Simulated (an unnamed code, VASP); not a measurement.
**One calculation of TaF3, two programs**

```
Ta F
1.0
     3.90120    0.00000    0.00000
     0.00000    3.90120    0.00000
     0.00000    0.00000    3.90120
Ta F
1 3
Direct
  0.00000 0.00000 0.00000
  0.00000 0.00000 0.50000
  0.00000 0.50000 0.00000
  0.50000 0.00000 0.00000
```

Alike in both runs: task relaxation of cell and atoms; functional PBE; k mesh 7 × 7 × 7; occupations fermi-dirac, width 0.05 eV; no spin polarisation; Hubbard terms Ta d U = 6.0 eV.

|  | VASP | unnamed code |
| --- | --- | --- |
| version | VASP 6.6.1 | unnamed code |
| potentials or method | VASP PAW PBE potentials, release 64 (Ta_sv_GW, F) | unnamed-code PAW |
| plane-wave cutoff (eV) | 600 | 420 |
| valence electrons in the cell | 34 | 34 |

```tsv
	VASP	unnamed code	unnamed code less VASP
gap on the k mesh at the Fermi level, each at its own relaxed structure (eV)	none	none	-
relaxed volume (Å³/atom)	18.36	18.03	-0.330
relaxed cell length with the largest relative difference (Å)	4.188	4.163	-0.0253
```

The programs project onto different local orbitals, so the same U acts differently, and such runs can settle in different states. A gap of «none» marks a metal or a gap that the smearing closes.

Spin-orbit coupling is off throughout. Noted on VASP's run: the volume moved by over 15 %. Noted on the unnamed code's run: the volume moved by over 15 %; the plane-wave basis is chosen anew once the cell has moved, so the energies of steps on either side of that aren't comparable.

Time and hardware:

- unnamed code: 16 s of wall time on 2 threads of an Arm Neoverse V1, started by `dft run input.yaml --threads 2 --pin off --max-ram 5632MiB --backend cpu --events-out ev --progress --plain --runs-dir out`.

Each run was timed once on a host shared with other jobs, which can slow it. The unnamed code's time covers its whole relaxation, of 10 steps. The unnamed code was a development build. These times show the scale of the cost.
